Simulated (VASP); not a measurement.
# CoW3: single point with PBEsol

Crystal: CoW3.

```
CELL_PARAMETERS angstrom
3.95470 0.00000 0.00000
0.00000 3.95470 0.00000
0.00000 0.00000 3.76179
ATOMIC_POSITIONS crystal
Co 0.00000 0.00000 0.00000
W 0.00000 0.50000 0.50000
W 0.50000 0.00000 0.50000
W 0.50000 0.50000 0.00000
```

This cell differs from its parent crystal: strain +0.025 along x and y, -0.025 along z.

```
Program                : VASP 6.6.1
Task                   : single point
Functional             : PBEsol
Potentials or basis    : VASP PAW PBE potentials, release 64 (Co, W_sv)
Cutoff                 : 520 eV
k mesh                 : 12 × 12 × 12
Occupations            : gaussian, width 0.15 eV
Spin                   : no spin polarisation
Dipole correction      : no
Further INCAR settings : ALGO = Fast; EDIFF = 1e-06; NBANDS = 34
```

```
Pressure               : -6.1 GPa
Band gap on the k mesh : zero (an odd number of electrons rules out a gap without spin polarisation)
```

Stress tensor (GPa, compression positive):
```
-6.33  0.00  0.00
 0.00 -6.33  0.00
 0.00  0.00 -5.59
```

Levels at points of the mesh, in eV from the Fermi level:
```
           k point  band 21  band 22  band 23  band 24  band 25  band 26  band 27  band 28  band 29  band 30
(0.00, 0.00, 0.00)    -1.21    -0.80     0.22     0.52     2.73     2.73     2.84     2.93     2.93     3.74
(0.50, 0.00, 0.00)    -2.05    -1.82    -1.11    -0.19     0.29     0.30     0.48     1.00     1.73     1.87
(0.50, 0.50, 0.00)    -1.87    -1.84    -1.84    -1.82    -0.98     0.52     0.52     0.84     0.84     0.92
(0.00, 0.00, 0.50)    -1.94    -1.94    -0.89     0.10     0.10     0.53     0.85     1.00     1.57     1.57
(0.50, 0.00, 0.50)    -2.07    -2.02    -2.00    -1.79    -0.92     0.57     0.59     1.10     1.13     1.19
(0.50, 0.50, 0.50)    -1.23    -1.00    -0.52    -0.52     0.45     0.50     0.50     1.16     2.26     2.59
```

It took 3.9 min on 1 thread of Intel(R) Xeon(R) 6975P-C (Granite Rapids) (shared host), peak memory 0.41 GiB.

Caveat: the cell differs from its parent crystal (strain +0.025 along x and y, -0.025 along z); the cell stands under tension; the PAW data sets were made with another functional, which shifts forces and pressure a little; spin-orbit coupling is left out, which moves the levels of the heavy elements; the run has no spin polarisation. Spin polarisation is off, so any magnetic state and its effect on volume and gap are missing.
